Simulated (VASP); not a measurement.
CoSi2: single point with PBEsol

The system is CoSi2.

```
CELL_PARAMETERS angstrom
0.00000 2.56693 2.56693
2.56693 0.00000 2.56693
2.56693 2.56693 0.00000
ATOMIC_POSITIONS crystal
Co 0.00000 0.00000 0.00000
Si 0.25000 0.25000 0.25000
Si 0.75000 0.75000 0.75000
```

```json
{
 "Program": "VASP 6.6.1",
 "Task": "single point",
 "Functional": "PBEsol",
 "Potentials or basis": "VASP PAW PBE potentials, release 64 (Co, Si)",
 "Cutoff": "520 eV",
 "k mesh": "14 × 14 × 14",
 "Occupations": "gaussian, width 0.1 eV",
 "Spin": "no spin polarisation",
 "Dipole correction": "no",
 "Further INCAR settings": "ALGO = Normal; EDIFF = 1e-06; NBANDS = 16"
}
```

* Pressure: 25.2 GPa
* Band gap on the k mesh: zero (an odd number of electrons rules out a gap without spin polarisation)

Levels at points of the mesh, in eV from the Fermi level:
| k point | band 6 | band 7 | band 8 | band 9 | band 10 | band 11 | band 12 | band 13 |
| --- | --- | --- | --- | --- | --- | --- | --- | --- |
| (0.00, 0.00, 0.00) | -2.39 | 2.11 | 3.42 | 3.42 | 3.42 | 3.95 | 3.95 | 3.95 |
| (0.50, 0.00, 0.00) | -2.03 | -2.03 | -0.54 | -0.54 | 3.04 | 3.80 | 3.80 | 5.51 |
| (0.50, 0.50, 0.00) | -2.37 | -2.37 | -2.34 | -1.67 | 2.13 | 2.92 | 8.70 | 10.92 |

Wall time 44 s on 1 thread of Intel(R) Xeon(R) Platinum 8488C (Sapphire Rapids), with other jobs on the host, peak memory 0.19 GiB.

Caveat: the cell stands under pressure; the PAW data sets were made with another functional, which shifts forces and pressure a little; the run has no spin polarisation. Spin polarisation is off, so any magnetic state and its effect on volume and gap are missing.
